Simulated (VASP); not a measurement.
# Cd (Fd-3m) in VASP: notebook, part 2 of 2

VASP 6.6.1. The steps go on from the part before.

## (3) Single point, BLYP (42.52 Å³/atom)

This run uses another cell than the first one, of 42.52 Å³/atom.

Contents of INCAR:

```
PREC     = Accurate       # precision mode
ENCUT    = 520            # plane-wave cutoff, eV
EDIFF    = 1E-6           # SCF threshold, eV
ISMEAR   = -1             # smearing method
SIGMA    = 0.1            # smearing width, eV
LREAL    = F              # projectors in reciprocal space
LASPH    = T              # aspherical terms in the spheres
NELM     = 80             # most SCF steps
ALGO     = Normal         # electronic algorithm
ISIF     = 2              # what is computed and relaxed
LWAVE    = F              # write WAVECAR
LCHARG   = F              # write CHGCAR
GGA      = B5             # functional
ALDAX    = 1.0          
AGGAX    = 1.0          
AGGAC    = 1.0          
ALDAC    = 0.0          
NBANDS   = 19             # bands
```

Contents of KPOINTS:

```
Automatic mesh
0
Gamma
  9 9 9
```

Contents of POSCAR:

```
Cd
1.0
    0.0000000000      3.4903034381      3.4903034381
    3.4903034381      0.0000000000      3.4903034381
    3.4903034381      3.4903034381      0.0000000000
Cd
2
Direct
    0.1250000000      0.1250000000      0.1250000000
    0.8750000000      0.8750000000      0.8750000000
```

Potentials or basis: VASP PAW PBE potentials, release 64 (Cd).

Launch:

```
cat potpaw_PBE.64/Cd/POTCAR > POTCAR
mpirun -np 1 vasp_std > vasp.out
```

OUTCAR:

```text
PREC = Accurate
   ENCUT = 520
   EDIFF = 1E-6
   ISMEAR = -1
   LREAL = F
   LASPH = T
   NELM = 80
   ISIF = 2
   GGA = B5

 ion  position               nearest neighbor table
   1  0.125  0.125  0.125-   2 3.02   2 3.02   2 3.02   2 3.02
   2  0.875  0.875  0.875-   1 3.02   1 3.02   1 3.02   1 3.02

  LATTYP: Found a face centered cubic cell.
 ALAT       =     6.9806068762

  Lattice vectors:

 A1 = (   0.0000000000,   3.4903034381,   3.4903034381)
 A2 = (   3.4903034381,   0.0000000000,   3.4903034381)
 A3 = (   3.4903034381,   3.4903034381,   0.0000000000)

Analysis of symmetry for initial positions (statically):
=====================================================================
 Subroutine PRICEL returns:
 Original cell was already a primitive cell.

 Routine SETGRP: Setting up the symmetry group for a
 face centered cubic supercell.

 Subroutine GETGRP returns: Found 48 space group operations
 (whereof 12 operations were pure point group operations)
 out of a pool of 48 trial point group operations.

[... 159 lines left out ...]
  ---------------------------------------------------
  free energy    TOTEN  =        -0.22355768 eV

  energy without entropy =       -0.18102142  energy(sigma->0) =       -0.20228955

 E-fermi :   0.1391     XC(G=0):  -7.0585

 val. band max:        0.1100070430   @ k =  -0.3333   0.3333   0.1111
 cond. band min:       0.1480017892   @ k =   0.3333   0.2222   0.1111
 fundamental gap:      0.0379947462
 Fermi energy:         0.1391447934

 k-point     1 :       0.0000    0.0000    0.0000
  band No.  band energies     occupation
      1      -8.8895      2.00000
      2      -8.8895      2.00000
      3      -8.8895      2.00000
      4      -8.8472      2.00000
      5      -8.8472      2.00000
      6      -8.3587      2.00000
[... 505 lines left out ...]
      6      -8.4984      2.00000
[... 11 lines left out ...]
     18       9.9822      0.00000
     19      10.8402      0.00000

 [... further k-points ...]

------------------------ aborting loop because EDIFF is reached ----------------------------------------

  FORCE on cell =-STRESS in cart. coord.  units (eV):
  Direction    XX          YY          ZZ          XY          YZ          ZX
  --------------------------------------------------------------------------------------
  -------------------------------------------------------------------------------------
  Total        0.1623704      0.1623704      0.1623704      0.0000000      0.0000000      0.0000000
  in kB        3.0591305      3.0591305      3.0591305      0.0000000      0.0000000      0.0000000
  external PRESSURE =       3.0591305 kB  Pullay stress =       0.0000000 kB

 VOLUME and BASIS-vectors are now :
 -----------------------------------------------------------------------------
  energy-cutoff  :      520.00
  volume of cell :       85.04
      direct lattice vectors                 reciprocal lattice vectors
     0.000000000  3.490303438  3.490303438    -0.143254020  0.143254020  0.143254020
     3.490303438  0.000000000  3.490303438     0.143254020 -0.143254020  0.143254020
     3.490303438  3.490303438  0.000000000     0.143254020  0.143254020 -0.143254020

 POSITION                                       TOTAL-FORCE (eV/Angst)
 -----------------------------------------------------------------------------------
      0.87258      0.87258      0.87258         0.000000     -0.000000     -0.000000
      6.10803      6.10803      6.10803        -0.000000      0.000000      0.000000
 -----------------------------------------------------------------------------------
    total drift:                               -0.000000     -0.000000     -0.000000

  FREE ENERGIE OF THE ION-ELECTRON SYSTEM (eV)
  ---------------------------------------------------
  free  energy   TOTEN  =        -0.2235576783 eV

  energy  without entropy=       -0.1810214177  energy(sigma->0) =       -0.20228955
```

It took 35 s on 1 thread of Intel Xeon 8481C, shared host; peak memory 0.25 GiB.

Results:

```
Free energy            : -0.2236 eV
Pressure               : 0.3 GPa
Band gap on the k mesh : zero (bands 12 and 13 overlap by 3.67 eV)
```

Caveat: the PAW data sets were made with another functional, which shifts forces and pressure a little.

## (4) Single point, BLYP (38.98 Å³/atom)

This run uses another cell than the first one, of 38.98 Å³/atom.

Contents of INCAR:

```
SYSTEM = Cd
PREC     = Accurate       ! precision mode
ENCUT    = 520            ! plane-wave cutoff, eV
EDIFF    = 1E-7           ! SCF threshold, eV
ISMEAR   = -1             ! smearing method
SIGMA    = 0.1            ! smearing width, eV
LREAL    = .False.        ! projectors in reciprocal space
LASPH    = .True.         ! aspherical terms in the spheres
NELM     = 100            ! most SCF steps
ALGO     = Normal         ! electronic algorithm
ISIF     = 2              ! what is computed and relaxed
LWAVE    = .False.        ! write WAVECAR
LCHARG   = .False.        ! write CHGCAR
GGA      = B5             ! functional
ALDAX    = 1.0          
AGGAX    = 1.0          
AGGAC    = 1.0          
ALDAC    = 0.0          
NBANDS   = 19             ! bands
```

Contents of KPOINTS:

```
regular mesh
0
Gamma
  9 9 9
  0 0 0
```

Contents of POSCAR:

```
Cd
1.0
    0.0000000000      3.3905253678      3.3905253678
    3.3905253678      0.0000000000      3.3905253678
    3.3905253678      3.3905253678      0.0000000000
Cd
2
Direct
    0.1250000000      0.1250000000      0.1250000000
    0.8750000000      0.8750000000      0.8750000000
```

Launch:

```
cat potpaw_PBE.64/Cd/POTCAR > POTCAR
mpirun -np 1 vasp_std > vasp.out
```

It took 23 s on 1 thread of Intel Xeon 8481C, shared host; peak memory 0.22 GiB.

The run converged. Its results:

| Property | Result |
| --- | --- |
| Free energy | -0.1912 eV |
| Pressure | 1.2 GPa |
| Band gap on the k mesh | zero (bands 12 and 13 overlap by 4.30 eV) |

Levels at points of the mesh, in eV from the Fermi level:
```tsv
k point	band 8	band 9	band 10	band 11	band 12	band 13	band 14	band 15	band 16	band 17
(0.00, 0.00, 0.00)	-8.50	-8.37	-8.37	-6.21	4.00	4.00	4.00	4.18	5.22	5.22
```

Caveat: the PAW data sets were made with another functional, which shifts forces and pressure a little.

## (5) The runs side by side

| cell | gap on the mesh (eV) | pressure (GPa) |
| --- | --- | --- |
| a = 4.867 Å, angles 60.0°, 2 atoms | none | 0.7 |
| a = 4.936 Å, angles 60.0°, 2 atoms | none | 0.3 |
| a = 4.795 Å, angles 60.0°, 2 atoms | none | 1.2 |

Alike in all rows: task single point; level BLYP; potentials or basis VASP PAW PBE potentials, release 64 (Cd); no spin polarisation; k mesh 9 × 9 × 9; cutoff (eV) 520; smearing fermi-dirac 0.1 eV.

Caveats: the PAW data sets were made with another functional, which shifts forces and pressure a little.

Total energies depend on the potentials used, so only differences within one code and one set of settings carry meaning.

The gap in the log of VASP goes by the Fermi energy; the results here count the filled bands.